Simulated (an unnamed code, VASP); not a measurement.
Two plane-wave programs on TiTeSe

```
CELL_PARAMETERS angstrom
3.68513 0.00000 0.00000
-1.84256 3.19141 0.00000
0.00000 0.00000 16.19828
ATOMIC_POSITIONS crystal
Ti 0.00000 0.00000 0.48692
Te 0.66667 0.33333 0.59872
Se 0.33333 0.66667 0.40128
```

Alike in both runs: task single point; functional PBE; k mesh 24 × 24 × 1; occupations gaussian, width 0.05 eV; no spin polarisation.

```csv
,VASP,unnamed code
version,VASP 6.6.1,unnamed code
potentials or method,"VASP PAW PBE potentials, release 64 (Ti_sv, Te, Se), cutoff 400 eV","scalar-relativistic, plane waves, PAW"
valence electrons in the cell,24,44
```

The unnamed code gave:

- rms of the force components (eV/Å): 0.101

**Question.** Which values does VASP return?

**Answer.** rms of the force components (eV/Å): 0.107.

Atom by atom the forces differ by 0.008 eV/Å (rms over components). With one functional, cell and mesh, what is left measures potentials, basis and numerics. VASP's potentials hold 24 valence electrons a cell and the unnamed code's 44, so a difference there can come from the potentials and not from the codes.

Neither program's run includes spin-orbit coupling.

Run times:

|  | VASP | unnamed code |
| --- | --- | --- |
| wall time | not given | 164 s |
| run on | 1 core | 1 thread |
| processor | Intel Xeon 8259CL | Arm Neoverse V1 |
| launch command | `mpirun -np 1 vasp_std > vasp.out` | `dft run input.yaml --threads 1 --pin off --max-ram 3072MiB --backend cpu --events-out ev --progress --plain --runs-dir out` |

Each time is that of a single run on a shared host, so it is rough. A run may also have computed things that aren't shown. The unnamed code was a development build.
